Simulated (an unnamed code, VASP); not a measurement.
**Two plane-wave programs on Cd2I3**

File INCAR:

```
SYSTEM = Cd2I3
ALGO = Normal
EDIFF = 1E-7
EDIFFG = -0.01
ENCUT = 600
GGA = PE
IBRION = 2
ISIF = 3
ISMEAR = 0
LASPH = .TRUE.
LCHARG = .FALSE.
LREAL = .FALSE.
LWAVE = .FALSE.
NELM = 80
NSW = 100
PREC = Accurate
SIGMA = 0.1
```

Contents of KPOINTS:

```
k-points
0
G
  6 6 6
  0 0 0
```

File POSCAR:

```
Cd2I3
1.0
    6.2515213070      0.0000000000      0.0000000000
    0.0000000000      6.2515213070      0.0000000000
    0.0000000000      0.0000000000      5.8420286752
Cd I
2 3
Direct
    0.0000000000      0.5000000000      0.0000000000
    0.5000000000      0.0000000000      0.0000000000
    0.0000000000      0.0000000000      0.5000000000
    0.5000000000      0.5000000000      0.5000000000
    0.0000000000      0.0000000000      0.0000000000
```

Input for the unnamed code:

```yaml
crystal:
  lattice:
    - [6.251521307, 0.0, 0.0]
    - [0.0, 6.251521307, 0.0]
    - [0.0, 0.0, 5.8420286752]
  atoms:
    - { symbol: Cd, position: [0.0, 0.5, 0.0] }
    - { symbol: Cd, position: [0.5, 0.0, 0.0] }
    - { symbol: I, position: [0.0, 0.0, 0.5] }
    - { symbol: I, position: [0.5, 0.5, 0.5] }
    - { symbol: I, position: [0.0, 0.0, 0.0] }
basis:
  ecutwfc: 420
kpoints:
  mp_grid: { grid: [6, 6, 6] }
hamiltonian:
  xc: pbe
scf:
  occupations: { method: gaussian, width: 0.1 }
output:
  forces: true
  stress: true
  eigenvalues: true
  write_density: true
  write_potential: true
  elf: true
  volumetric_format: npy
relax:
  adjacent_minimum: "off"
  f_tol: 0.01
  max_steps: 80
  cell: { stress_tol: 0.05 }
```

Alike in both runs: task relaxation of cell and atoms; functional PBE; k mesh 6 × 6 × 6; occupations gaussian, width 0.1 eV; no spin polarisation.

```csv
,VASP,unnamed code
version,VASP 6.6.1,unnamed code
potentials or method,"VASP PAW PBE potentials, release 64 (Cd, I)","scalar-relativistic, plane waves, PAW"
plane-wave cutoff (eV),600,420
valence electrons in the cell,45,91
```

```tsv
	VASP	unnamed code	unnamed code less VASP
gap on the k mesh at the Fermi level, each at its own relaxed structure (eV)	none	none	-
relaxed volume (Å³/atom)	45.16	45.20	+0.039
relaxed length of the cell vector where the two differ most in proportion (Å)	6.097	6.103	+0.0062
```

A gap of «none» marks a metal or a gap that the smearing closes. VASP's potentials hold 45 valence electrons a cell and the unnamed code's 91, so a difference there can come from the potentials and not from the codes.

Neither program's run includes spin-orbit coupling.

How long it took:

- unnamed code: 89 s of wall time on 1 thread of an AMD EPYC 9R14 (Zen 4), started by `dft run input.yaml --threads 1 --pin off --max-ram 2560MiB --backend cpu --events-out ev --progress --plain --runs-dir out`.

Each time is that of a single run on a shared host, so it is rough. The unnamed code's time covers its whole relaxation, of 6 steps. The unnamed code was a development build.
